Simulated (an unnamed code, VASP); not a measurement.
# Ni in VASP and in the unnamed code

The input INCAR:

```
SYSTEM = Ni
ALGO = Normal
EDIFF = 1E-6
ENCUT = 600
GGA = RP
GGA_COMPAT = .FALSE.
ISIF = 2
ISMEAR = -1
LASPH = .TRUE.
LCHARG = .FALSE.
LREAL = .FALSE.
LWAVE = .FALSE.
NBANDS = 17
NELM = 120
PREC = Accurate
SIGMA = 0.1
```

KPOINTS

```
k-points
0
G
  12 12 12
  0 0 0
```

Contents of POSCAR:

```
Ni
1.0
    0.0000000000      2.6797105194      2.6797105194
    2.6797105194      0.0000000000      2.6797105194
    2.6797105194      2.6797105194      0.0000000000
Ni
2
Direct
    0.1250000000      0.1250000000      0.1250000000
    0.8750000000      0.8750000000      0.8750000000
```

Input for the unnamed code:

```yaml
crystal:
  lattice:
    - [0.0, 2.6797105194, 2.6797105194]
    - [2.6797105194, 0.0, 2.6797105194]
    - [2.6797105194, 2.6797105194, 0.0]
  atoms:
    - { symbol: Ni, position: [0.125, 0.125, 0.125] }
    - { symbol: Ni, position: [0.875, 0.875, 0.875] }
hamiltonian:
  xc: rpbe
  pseudopotentials:
    kind: paw
    paw:
      Ni: "pseudopotentials/Ni.paw"
basis:
  ecutwfc: 420
  fft_grid_basis: typed
kpoints:
  mp_grid: { grid: [12, 12, 12], shift: [0, 0, 0] }
magnetization:
  spin_polarized: false
scf:
  occupations: { method: fermi_dirac, width: 0.1 }
  lower_state_search: "off"
output:
  stress: true
```

Alike in both runs: task single point; functional RPBE; k mesh 12 × 12 × 12; occupations fermi-dirac, width 0.1 eV; no spin polarisation.

|  | VASP | unnamed code |
| --- | --- | --- |
| version | VASP 6.6.1 | unnamed code |
| potentials or method | VASP PAW PBE potentials, release 64 (Ni) | plane waves (420 eV) with PAW, scalar-relativistic |
| plane-wave cutoff (eV) | 600 | 420 |
| valence electrons in the cell | 20 | 36 |

```csv
,VASP,unnamed code,unnamed code less VASP
pressure (GPa),-6.7,-6.9,-0.13
```

VASP's potentials were made for PBE, not for RPBE. VASP's potentials hold 20 valence electrons a cell and the unnamed code's 36, so a difference there can come from the potentials and not from the codes.

How long it took:

|  | VASP | unnamed code |
| --- | --- | --- |
| wall time | not given | 2.9 s |
| run on | 1 core | 2 threads |
| processor | Intel Xeon 8259CL | Arm Neoverse N1 |
| launch command | `mpirun -np 1 vasp_std > vasp.out` | not recorded |

Each run was timed once on a shared host, so it is rough. A time includes anything else that the run computed. The unnamed code was a development build. These times show the scale of the cost.
